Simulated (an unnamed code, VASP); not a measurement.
## One calculation of Ru, two programs

```
Ru
1.0
     2.69744    0.00000    0.00000
    -1.34872    2.33605    0.00000
     0.00000    0.00000    4.36985
Ru
2
Direct
  0.23333 0.61667 0.17500
  0.76667 0.38333 0.82500
```

Change from the starting cell: shortest bond scaled by 0.7, PAW files, source dft.

Alike in both runs: task single point; functional r2SCAN; k mesh 13 × 13 × 7; occupations fermi-dirac, width 0.05 eV; no spin polarisation.

|  | VASP | unnamed code |
| --- | --- | --- |
| version | VASP 6.6.1 | unnamed code |
| potentials or method | VASP PAW PBE potentials, release 64 (Ru_pv) | scalar-relativistic |
| plane-wave cutoff (eV) | 520 | 990 |
| valence electrons in the cell | 28 | 32 |

|  | VASP | unnamed code | unnamed code less VASP |
| --- | --- | --- | --- |
| pressure (GPa) | 106.8 | 99.4 | -7.42 |
| traceless stress, the component that is largest in VASP (GPa) | 65.91 | 58.80 | -7.115 |
| rms of the force components (eV/Å) | 12.140 | 11.162 | -0.9779 |

VASP's potentials were made for PBE, not for r2SCAN. Atom by atom the forces differ by 0.990 eV/Å (rms over components). Both programs put the cell under a high pressure, so it lies far from rest at this level. With one functional, cell and mesh, what is left measures potentials, basis and numerics. VASP's potentials hold 28 valence electrons a cell and the unnamed code's 32, so a difference there can come from the potentials and not from the codes.

Noted on VASP's run: the cell as given lies far from equilibrium.

Cost of the runs:

|  | VASP | unnamed code |
| --- | --- | --- |
| wall time | not given | 41 s |
| run on | 1 core | 1 thread |
| processor | Intel Xeon 6975P-C (Granite Rapids) | Intel Xeon Platinum 8488C (Sapphire Rapids) |
| launch command | `mpirun -np 1 vasp_std > vasp.out` | `dft run input.yaml --threads 1 --pin off --max-ram 2048MiB --backend cpu --events-out ev --progress --plain --runs-dir out` |

Each time is that of a single run on a shared host, so it is rough. A time includes anything else that the run computed. The unnamed code was a development build.
